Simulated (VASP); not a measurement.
Write the native input for VASP 6.6.1 that does the following.

| Property | Result |
| --- | --- |
| Task | single point |
| Functional | LDA |
| Potentials or basis | VASP PAW LDA potentials, release 64 (Zr_sv, H) |
| Cutoff | 500 eV |
| k mesh | 9 × 9 × 9 |
| Occupations | fermi-dirac, width 0.1 eV |
| Spin | no spin polarisation |
| Dipole correction | no |
| Further INCAR settings | ALGO = Normal; EDIFF = 1e-06; NBANDS = 14 |

The structure of ZrH2 lies in POSCAR:

```
ZrH2
1.0
    0.0000000000      2.3216371284      2.3216371284
    2.3216371284      0.0000000000      2.3216371284
    2.3216371284      2.3216371284      0.0000000000
Zr H
1 2
Direct
    0.0000000000      0.0000000000      0.0000000000
    0.7500000000      0.7500000000      0.7500000000
    0.2500000000      0.2500000000      0.2500000000
```

These files were run (other wordings do the same):

INCAR

```
PREC = Accurate
ENCUT = 500
EDIFF = 1E-6
ISMEAR = -1
SIGMA = 0.1
LREAL = F
LASPH = T
NELM = 120
ALGO = Normal
ISIF = 2
LWAVE = F
LCHARG = F
GGA = CA
NBANDS = 14
GGA_COMPAT = F
```

KPOINTS

```
regular mesh
0
Gamma
  9 9 9
```

Potentials or basis: VASP PAW LDA potentials, release 64 (Zr_sv, H).

Launch:

```sh
$ cat potpaw_LDA.64/Zr_sv/POTCAR potpaw_LDA.64/H/POTCAR > POTCAR
$ mpirun -np 1 vasp_std > vasp.out
```

Results of the run:

* Pressure: 10.2 GPa
* Band gap on the k mesh: zero (bands 7 and 8 overlap by 0.52 eV)

Caveat: the cell stands under pressure.

Run time: 5.2 s on 1 thread of Intel(R) Xeon(R) Platinum 8559C (Emerald Rapids), on a shared host, peak memory 0.13 GiB.
